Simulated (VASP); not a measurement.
Here is a VASP 6.6.1 calculation.

INCAR

```
SYSTEM = WS2
PREC     = Accurate       ! precision mode
ENCUT    = 400            ! plane-wave cutoff, eV
EDIFF    = 1E-6           ! SCF threshold, eV
ISMEAR   = 0              ! smearing method
SIGMA    = 0.04           ! smearing width, eV
LREAL    = .False.        ! projectors in reciprocal space
LASPH    = .True.         ! aspherical terms in the spheres
NELM     = 120            ! most SCF steps
ALGO     = Normal         ! electronic algorithm
ISIF     = 2              ! what is computed and relaxed
LWAVE    = .False.        ! write WAVECAR
LCHARG   = .False.        ! write CHGCAR
LDIPOL   = .True.       
IDIPOL   = 3            
DIPOL    = 0.5 0.5 0.591
GGA      = PS             ! functional
IVDW     = 13             ! dispersion correction
NBANDS   = 49             ! bands
GGA_COMPAT= .False.      
NELMDL   = -8
```

File KPOINTS:

```
regular mesh
0
Gamma
  9 9 1
  0 0 0
```

File POSCAR:

```
WS2
1.0
    0.0000000285      5.4225970020      0.0000000000
   -4.6961067724     -2.7112984763      0.0000000000
    0.0000000000      0.0000000000     32.4420952091
S W
6 3
Direct
    0.8333333333      0.1666666667      0.5416383832
    0.5000000000      0.5000000000      0.5415285952
    0.1666666667      0.8333333333      0.5436412934
    0.8333333333      0.1666666667      0.6400615725
    0.5000000000      0.5000000000      0.6401569138
    0.1666666667      0.8333333333      0.6398956552
    0.1673556553      0.4995707382      0.5917022918
    0.8322150829      0.8326443447      0.5917022918
    0.5004292618      0.1677849171      0.5917022918
```

Potentials or basis: VASP PAW PBE potentials, release 64 (S, W_sv).

Command:

```bash
$ cat potpaw_PBE.64/S/POTCAR potpaw_PBE.64/W_sv/POTCAR > POTCAR
$ mpirun -np 1 vasp_std > vasp.out
```

(1) Estimate the dispersion energy per atom.

(2) Estimate the band gap on the k mesh.

(3) What does it give for the largest force?

## Answers

(1) -0.175 eV.

(2) 1.96 eV.

(3) 0.869 eV/Å.

Caveat: the PAW data sets were made with another functional, which shifts forces and pressure a little; spin-orbit coupling is left out, which moves the levels of the heavy elements.

Run time: the PBEsol+D4 single point behind this (9 atoms in its input) took 12 min of wall time on one MPI rank of Intel Xeon Platinum 8259CL (Skylake/Cascade Lake). The host was shared, so the time is rough.
